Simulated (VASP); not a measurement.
Write the native input for VASP 6.6.1 that does the following.

| Property | Result |
| --- | --- |
| Task | single point |
| Functional | PBE |
| Potentials or basis | VASP PAW PBE potentials, release 64 (Re) |
| Cutoff | 520 eV |
| k mesh | 15 × 15 × 15 |
| Occupations | fermi-dirac, width 0.05 eV |
| Spin | no spin polarisation |
| Dipole correction | no |
| Further INCAR settings | ALGO = Normal; EDIFF = 1e-06; NBANDS = 10 |

The structure of Re lies in POSCAR:

```
Re
1.0
   -1.5255105685      1.5255105685      1.5255105685
    1.5255105685     -1.5255105685      1.5255105685
    1.5255105685      1.5255105685     -1.5255105685
Re
1
Direct
    0.0000000000      0.0000000000      0.0000000000
```

This cell differs from its parent crystal: volume scaled by 0.9405.

These files were run (other wordings do the same):

INCAR

```
ALGO = Normal ; EDIFF = 1E-6
ENCUT = 520 ; GGA = PE
ISIF = 2 ; ISMEAR = -1
LASPH = True ; LCHARG = False
LREAL = False ; LWAVE = False
NBANDS = 10 ; NELM = 60
PREC = Accurate ; SIGMA = 0.05
```

KPOINTS

```
k-points
0
Gamma
  15 15 15
```

Potentials or basis: VASP PAW PBE potentials, release 64 (Re).

Run with:

```sh
$ cat potpaw_PBE.64/Re/POTCAR > POTCAR
$ mpirun -np 1 vasp_std > vasp.out
```

Results of the run:

The pressure is 24.8 GPa.

Run time: 6.4 s on 1 thread of Intel(R) Xeon(R) 6975P-C (Granite Rapids) (shared host), peak memory 0.14 GiB.
